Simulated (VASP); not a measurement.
# TeWSe (m.a) in VASP: single point with PBEsol+D3(BJ)

Aim: the single point of TeWSe (m.a) with PBEsol+D3(BJ).

Program: VASP 6.6.1. These are calculated values, not measurements. Logs are shortened: lines on timing, memory, paths and dates and some standing lists are left out, and cuts for length are marked.

## (1) The cell of the first run

The cell holds a slab with vacuum, 3 atoms: a = 3.350 Å, b = 3.350 Å, c = 21.680 Å, α = 90.00°, β = 90.00°, γ = 120.00°.

## (2) Single point, PBEsol+D3(BJ)

Contents of INCAR:

```
SYSTEM = TeWSe
PREC = Accurate
ENCUT = 400
EDIFF = 1E-6
ISMEAR = 0
SIGMA = 0.04
LREAL = .FALSE.
LASPH = .TRUE.
NELM = 120
ALGO = Normal
ISIF = 2
LWAVE = .FALSE.
LCHARG = .FALSE.
LDIPOL = .TRUE.
IDIPOL = 3
DIPOL = 0.5 0.5 0.423
GGA = PS
IVDW = 12
NBANDS = 20
GGA_COMPAT = .FALSE.
NELMDL = -8
```

Contents of KPOINTS:

```
regular mesh
0
G
  12 12 1
  0 0 0
```

Contents of POSCAR:

```
TeWSe
1.0
    3.3499583702      0.0000000000      0.0000000000
   -1.6749791851      2.9011490502      0.0000000000
    0.0000000000      0.0000000000     21.6800000000
Se W Te
1 1 1
Direct
    0.6666666667      0.3333333333      0.3437900830
    0.3333333333      0.6666666667      0.4188305269
    0.6666666667      0.3333333333      0.5054213159
```

Potentials or basis: VASP PAW PBE potentials, release 64 (Se, W_sv, Te).

The run is started by

```bash
$ cat potpaw_PBE.64/Se/POTCAR potpaw_PBE.64/W_sv/POTCAR potpaw_PBE.64/Te/POTCAR > POTCAR
$ mpirun -np 1 vasp_std > vasp.out
```

OUTCAR:

```text
SYSTEM = TeWSe
   PREC = Accurate
   ENCUT = 400
   EDIFF = 1E-6
   ISMEAR = 0
   LREAL = .FALSE.
   LASPH = .TRUE.
   NELM = 120
   ISIF = 2
   GGA = PS
   IVDW = 12
   NELMDL = -8
 IVDW          = 12

 ion  position               nearest neighbor table
   1  0.667  0.333  0.344-   2 2.53   2 2.53   2 2.53
   2  0.333  0.667  0.419-   1 2.53   1 2.53   1 2.53   3 2.70   3 2.70   3 2.70
   3  0.667  0.333  0.505-   2 2.70   2 2.70   2 2.70

  LATTYP: Found a hexagonal cell.
 ALAT       =     3.3499583702
 C/A-ratio  =     6.4717222139

  Lattice vectors:

 A1 = (   3.3499583702,   0.0000000000,   0.0000000000)
 A2 = (  -1.6749791851,   2.9011490502,   0.0000000000)
 A3 = (   0.0000000000,   0.0000000000,  21.6800000000)

Analysis of symmetry for initial positions (statically):
=====================================================================
 Subroutine PRICEL returns:
 Original cell was already a primitive cell.

 Routine SETGRP: Setting up the symmetry group for a
 hexagonal supercell.

 Subroutine GETGRP returns: Found  6 space group operations
 (whereof  6 operations were pure point group operations)
 out of a pool of 24 trial point group operations.

The static configuration has the point symmetry C_3v.

Analysis of symmetry for dynamics (positions and initial velocities):
=====================================================================
 Subroutine PRICEL returns:
 Original cell was already a primitive cell.

 Routine SETGRP: Setting up the symmetry group for a
 hexagonal supercell.

 Subroutine GETGRP returns: Found  6 space group operations
 (whereof  6 operations were pure point group operations)
 out of a pool of 24 trial point group operations.

The dynamic configuration has the point symmetry C_3v.

 Subroutine INISYM returns: Found  6 space group operations
 (whereof  6 operations are pure point group operations),
 and found     1 'primitive' translations

----------------------------------------------------------------------------------------

                                     Primitive cell

  volume of cell :     210.7020

  direct lattice vectors                    reciprocal lattice vectors
     3.349958370  0.000000000  0.000000000     0.298511172  0.172345506  0.000000000
    -1.674979185  2.901149050  0.000000000     0.000000000  0.344691011  0.000000000
     0.000000000  0.000000000 21.680000000     0.000000000  0.000000000  0.046125461

  length of vectors
     3.349958370  3.349958370 21.680000000     0.344691011  0.344691011  0.046125461

  position of ions in fractional coordinates (direct lattice)
     0.666666667  0.333333333  0.343790083
     0.333333333  0.666666667  0.418830527
     0.666666667  0.333333333  0.505421316

  ion indices of the primitive-cell ions
   primitive index   ion index
                 1           1
                 2           2
                 3           3

----------------------------------------------------------------------------------------

 KPOINTS: regular mesh

Automatic generation of k-mesh.
 Grid dimensions read from file:
 generate k-points for:   12   12    1

 Generating k-lattice:

  Cartesian coordinates                     Fractional coordinates (reciprocal lattice)
     0.024875931  0.014362125  0.000000000     0.083333333  0.000000000  0.000000000
     0.000000000  0.028724251  0.000000000     0.000000000  0.083333333  0.000000000
     0.000000000  0.000000000  0.046125461     0.000000000  0.000000000  1.000000000

  Length of vectors
     0.028724251  0.028724251  0.046125461

  Shift w.r.t. Gamma in fractional coordinates (k-lattice)
     0.000000000  0.000000000  0.000000000

 Subroutine IBZKPT returns following result:
 ===========================================

 Found     19 irreducible k-points:

 Following reciprocal coordinates:
            Coordinates               Weight
  0.000000  0.000000  0.000000      1.000000
  0.083333  0.000000  0.000000      6.000000
  0.166667  0.000000  0.000000      6.000000
  0.250000  0.000000  0.000000      6.000000
  0.333333  0.000000  0.000000      6.000000
  0.416667  0.000000  0.000000      6.000000
[... 11 lines left out ...]
  0.333333  0.250000  0.000000     12.000000
  0.333333  0.333333  0.000000      2.000000
   k-points           NKPTS =     19   k-points in BZ     NKDIM =     19   number of bands    NBANDS=     20
   number of dos      NEDOS =    301   number of ions     NIONS =      3
   total plane-waves  NPLWV =  82944
   dimension x,y,z NGX =    24 NGY =   24 NGZ =  144
   dimension x,y,z NGXF=    48 NGYF=   48 NGZF=  288
   ions per type =               1   1   1
   NGX,Y,Z   is equivalent  to a cutoff of  11.91, 11.91, 11.04 a.u.
   NGXF,Y,Z  is equivalent  to a cutoff of  23.82, 23.82, 22.08 a.u.
 SYSTEM =  TeWSe
   PREC   = accura    normal or accurate (medium, high low for compatibility)
   ISTART =      0    job   : 0-new  1-cont  2-samecut
   ICHARG =      2    charge: 1-file 2-atom 10-const
   ISPIN  =      1    spin polarized calculation?
   LNONCOLLINEAR =      F non collinear calculations
   LSORBIT =      F    spin-orbit coupling
   LASPH  =      T    aspherical Exc in radial PAW
   ENCUT  =  400.0 eV  29.40 Ry    5.42 a.u.   5.46  5.46 35.35*2*pi/ulx,y,z
   NELM   =    120;   NELMIN=  2; NELMDL= -8     # of ELM steps
   EDIFF  = 0.1E-05   stopping-criterion for ELM
   LREAL  =      F    real-space projection
   EDIFFG = 0.1E-04   stopping-criterion for IOM
   NSW    =      0    number of steps for IOM
   IBRION =     -1    ionic relax: 0-MD 1-quasi-New 2-CG
   NFREE  =      0    steps in history (QN), initial steepest desc. (CG)
   ISIF   =      2    stress and relaxation
   ISYM   =      2    0-nonsym 1-usesym 2-fastsym
   POTIM  = 0.5000    time-step for ionic-motion
   TEBEG  =    0.0;   TEEND  =   0.0 temperature during run
   PSTRESS=    0.0 pullay stress
   NELECT =      26.0000    total number of electrons
   NUPDOWN=      -1.0000    fix difference up-down
   EMIN   =  10.00;   EMAX   =-10.00  energy-range for DOS
   EFERMI =   0.00;   METHOD = LEGACY
   ISMEAR =     0;   SIGMA  =   0.04  broadening in eV -4-tet -1-fermi 0-gaus
   EFERMI_NEDOS =   21; number of points for ismear=-14 and -15
   IALGO  =     38    algorithm
   IMIX   =      4    mixing-type and parameters
     AMIX     =   0.40;   BMIX     =  1.00
     AMIX_MAG =   1.60;   BMIX_MAG =  1.00
  volume/ion in A,a.u.               =      70.23       473.96
  Fermi-wavevector in a.u.,A,eV,Ry     =   0.815035  1.540193  9.038111  0.664282
  Thomas-Fermi vector in A             =   1.925050
   LORBIT       =      0    0 simple, 1 ext, 2 COOP (PROOUT), +10 PAW based schemes
   GGA     = PS    functional components
   LHFCALC =     F    Hartree Fock is set to
   AEXX    =    0.0000 exact exchange contribution
   IVDW    =    12    specifies the selected vdW correction
   LEPSILON=     F    determine dielectric tensor
   LRPA    =     F    only Hartree local field effects (RPA)
 non-spin polarized calculation
 Gauss-broadening in eV      SIGMA  =   0.04
  energy-cutoff  :      400.00
  volume of cell :      210.70
 maximum number of plane-waves:      3887
 NGX is ok and might be reduce to    24
   NGX = 11   NGY = 11   NGZ = 71

 number of electron      26.0000001 magnetization

 dipolmoment           0.000000      0.000000     -0.036391 electrons x Angstroem

 Free energy of the ion-electron system (eV)
  ---------------------------------------------------
  ext. energy  EPLUGINS =         0.00000000
  ---------------------------------------------------
  free energy    TOTEN  =       -22.04009073 eV

  energy without entropy =      -22.04009073  energy(sigma->0) =      -22.04009073

 E-fermi :  -0.8287     XC(G=0):  -3.9042

 val. band max:       -1.1784205067   @ k =   0.3333   0.3333   0.0000
 cond. band min:       0.3241692103   @ k =   0.1667   0.1667   0.0000
 fundamental gap:      1.5025897170
 Fermi energy:        -0.8286963618

 k-point     1 :       0.0000    0.0000    0.0000
  band No.  band energies     occupation
      1     -74.9549      2.00000
      2     -39.2350      2.00000
      3     -39.0891      2.00000
      4     -39.0891      2.00000
      5     -15.4349      2.00000
      6     -13.9686      2.00000
[... 12 lines left out ...]
     19       3.6845      0.00000
     20       3.8761      0.00000

 k-point     2 :       0.0833    0.0000    0.0000
  band No.  band energies     occupation
      1     -74.9543      2.00000
      2     -39.2324      2.00000
      3     -39.1021      2.00000
      4     -39.0922      2.00000
      5     -15.3364      2.00000
      6     -13.8899      2.00000
[... 12 lines left out ...]
     19       3.8914      0.00000
     20       4.0491      0.00000

 k-point     3 :       0.1667    0.0000    0.0000
  band No.  band energies     occupation
      1     -74.9529      2.00000
      2     -39.2255      2.00000
      3     -39.1377      2.00000
      4     -39.1005      2.00000
      5     -15.0584      2.00000
      6     -13.6543      2.00000
[... 12 lines left out ...]
     19       4.2847      0.00000
     20       4.4431      0.00000

 k-point     4 :       0.2500    0.0000    0.0000
  band No.  band energies     occupation
      1     -74.9509      2.00000
      2     -39.2160      2.00000
      3     -39.1858      2.00000
      4     -39.1120      2.00000
      5     -14.6567      2.00000
      6     -13.2648      2.00000
[... 12 lines left out ...]
     19       4.8219      0.00000
     20       4.9763      0.00000

 k-point     5 :       0.3333    0.0000    0.0000
  band No.  band energies     occupation
      1     -74.9489      2.00000
      2     -39.2336      2.00000
      3     -39.2063      2.00000
      4     -39.1234      2.00000
      5     -14.2287      2.00000
      6     -12.7450      2.00000
[... 12 lines left out ...]
     19       4.8603      0.00000
     20       5.3923      0.00000

 k-point     6 :       0.4167    0.0000    0.0000
  band No.  band energies     occupation
      1     -74.9474      2.00000
      2     -39.2682      2.00000
      3     -39.1994      2.00000
      4     -39.1317      2.00000
      5     -13.8973      2.00000
      6     -12.2069      2.00000
[... 12 lines left out ...]
     19       5.0387      0.00000
     20       5.5012      0.00000

 k-point     7 :       0.5000    0.0000    0.0000
  band No.  band energies     occupation
      1     -74.9469      2.00000
      2     -39.2808      2.00000
      3     -39.1968      2.00000
      4     -39.1347      2.00000
      5     -13.7715      2.00000
      6     -11.9476      2.00000
[... 12 lines left out ...]
     19       5.3109      0.00000
     20       5.7129      0.00000
[... 162 lines left out ...]
 k-point    15 :       0.3333    0.1667    0.0000
  band No.  band energies     occupation
      1     -74.9469      2.00000
      2     -39.2568      2.00000
      3     -39.1968      2.00000
      4     -39.1593      2.00000
      5     -13.7841      2.00000
      6     -12.0109      2.00000
[... 12 lines left out ...]
     19       5.7461      0.00000
     20       6.4631      0.00000

 k-point    16 :       0.4167    0.1667    0.0000
  band No.  band energies     occupation
      1     -74.9464      2.00000
      2     -39.2652      2.00000
      3     -39.1946      2.00000
      4     -39.1645      2.00000
      5     -13.6751      2.00000
      6     -11.7733      2.00000
[... 12 lines left out ...]
     19       6.0704      0.00000
     20       6.6250      0.00000

 k-point    17 :       0.2500    0.2500    0.0000
  band No.  band energies     occupation
      1     -74.9469      2.00000
      2     -39.2455      2.00000
      3     -39.1968      2.00000
      4     -39.1708      2.00000
      5     -13.7884      2.00000
      6     -12.0305      2.00000
[... 12 lines left out ...]
     19       5.8091      0.00000
     20       6.0500      0.00000

 k-point    18 :       0.3333    0.2500    0.0000
  band No.  band energies     occupation
      1     -74.9462      2.00000
      2     -39.2479      2.00000
      3     -39.1933      2.00000
      4     -39.1900      2.00000
      5     -13.6190      2.00000
      6     -11.6706      2.00000
[... 12 lines left out ...]
     19       5.3676      0.00000
     20       6.6290      0.00000

 k-point    19 :       0.3333    0.3333    0.0000
  band No.  band energies     occupation
      1     -74.9459      2.00000
      2     -39.2330      2.00000
      3     -39.2129      2.00000
      4     -39.1921      2.00000
      5     -13.5581      2.00000
      6     -11.5342      2.00000
[... 12 lines left out ...]
     19       4.7990      0.00000
     20       7.0204      0.00000

------------------------ aborting loop because EDIFF is reached ----------------------------------------

 vacuum level on the upper side and lower side of the slab       (xc-potential included)        -0.337         0.322

 Edisp (eV)   -0.97915

 E8    (eV) :    -0.6947

  FORCE on cell =-STRESS in cart. coord.  units (eV):
  Direction    XX          YY          ZZ          XY          YZ          ZX
  --------------------------------------------------------------------------------------
  -------------------------------------------------------------------------------------
  Total      -0.04808    -0.04808     0.12355    -0.00000     0.00000     0.00000
  in kB      -0.36558    -0.36558     0.93945    -0.00000     0.00000     0.00000
  external pressure =        0.07 kB  Pullay stress =        0.00 kB

 VOLUME and BASIS-vectors are now :
 -----------------------------------------------------------------------------
  energy-cutoff  :      400.00
  volume of cell :      210.70
      direct lattice vectors                 reciprocal lattice vectors
     3.349958370  0.000000000  0.000000000     0.298511172  0.172345506  0.000000000
    -1.674979185  2.901149050  0.000000000     0.000000000  0.344691011  0.000000000
     0.000000000  0.000000000 21.680000000     0.000000000  0.000000000  0.046125461

 POSITION                                       TOTAL-FORCE (eV/Angst)
 -----------------------------------------------------------------------------------
      1.67498      0.96705      7.45337         0.000000     -0.000000     -0.051651
     -0.00000      1.93410      9.08025        -0.000000      0.000000      0.014653
      1.67498      0.96705     10.95753         0.000000      0.000000      0.036998
 -----------------------------------------------------------------------------------
    total drift:                                0.000000     -0.000000     -0.000072

  FREE ENERGIE OF THE ION-ELECTRON SYSTEM (eV)
  ---------------------------------------------------
  free  energy   TOTEN  =       -23.0192416762 eV

  energy  without entropy=      -23.0192416762  energy(sigma->0) =      -23.01924168

 vacuum level on the upper side and lower side of the slab         3.322         3.989
```

Run time: 2.5 min. Hardware: 1 thread of AMD EPYC 7R43 (Zen 3), shared host; peak memory 0.26 GiB.

Results:

```
Free energy                : -23.0192 eV
Largest force              : 0.052 eV/Å
Band gap on the k mesh     : 1.50 eV, indirect (least direct gap 1.61 eV)
Dispersion energy per atom : -0.326 eV
```

Forces on the atoms (eV/Å):
```
Se   0.000  0.000 -0.052
W    0.000  0.000  0.015
Te   0.000  0.000  0.037
```

Levels at points of the mesh, in eV from the valence-band top:
| k point | band 9 | band 10 | band 11 | band 12 | band 13 | band 14 | band 15 | band 16 | band 17 | band 18 |
| --- | --- | --- | --- | --- | --- | --- | --- | --- | --- | --- |
| (0.00, 0.00, 0.00) | -2.12 | -2.12 | -0.71 | -0.71 | -0.35 | 3.09 | 3.09 | 3.99 | 3.99 | 3.99 |
| (0.50, 0.00, 0.00) | -3.91 | -2.71 | -2.04 | -0.94 | -0.39 | 2.38 | 2.38 | 3.44 | 4.24 | 4.43 |

Caveat: the PAW data sets were made with another functional, which shifts forces and pressure a little; spin-orbit coupling is left out, which moves the levels of the heavy elements.
